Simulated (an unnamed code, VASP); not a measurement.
## PC4 in VASP and in the unnamed code

```
CELL_PARAMETERS angstrom
2.84069 0.00000 0.00000
-1.42034 2.46011 0.00000
0.00000 0.00000 9.13418
ATOMIC_POSITIONS crystal
P 0.00000 0.00000 0.00000
C 0.33333 0.66667 0.86586
C 0.33333 0.66667 0.37680
C 0.66667 0.33333 0.13414
C 0.66667 0.33333 0.62320
```

Change from the starting cell: species swapped into the Co4H type (P-3m1, No. 164).

Alike in both runs: task relaxation of cell and atoms; functional PBE; k mesh 6 × 6 × 2; occupations gaussian, width 0.1 eV; no spin polarisation.

```csv
,VASP,unnamed code
version,VASP 6.6.1,unnamed code
potentials or method,"VASP PAW PBE potentials, release 64 (P, C_h)","scalar-relativistic, plane waves, PAW"
plane-wave cutoff (eV),1300,420
valence electrons in the cell,21,21
```

|  | VASP | unnamed code | unnamed code less VASP |
| --- | --- | --- | --- |
| gap on the k mesh at the Fermi level, each at its own relaxed structure (eV) | none | none | - |
| relaxed volume (Å³/atom) | 7.12 | 12.49 | +5.362 |
| relaxed length of the cell vector where the two differ most in proportion (Å) | 5.608 | 11.823 | +6.2153 |

A gap of «none» marks a metal or a gap that the smearing closes. One of these differences is far larger than is usual between the two programs; its cause wasn't traced.

The k mesh is coarse, so the values compare programs but aren't converged. Noted on VASP's run: the volume moved by over 15 %.

How long it took:

|  | VASP | unnamed code |
| --- | --- | --- |
| wall time | not given | 85 s |
| run on | 1 core | 1 thread |
| processor | Intel Xeon 6975P-C (Granite Rapids) | Intel Xeon at 2.5 GHz (Skylake/Cascade Lake) |
| launch command | `mpirun -np 1 vasp_std > vasp.out` | `dft run input.yaml --threads 1 --pin off --max-ram 2560MiB --backend cpu --events-out ev --progress --plain --runs-dir out` |

Each run was timed once on a host shared with other jobs, which can slow it. The unnamed code's time covers its whole relaxation, of 32 steps. The unnamed code was a development build. These times show the scale of the cost.
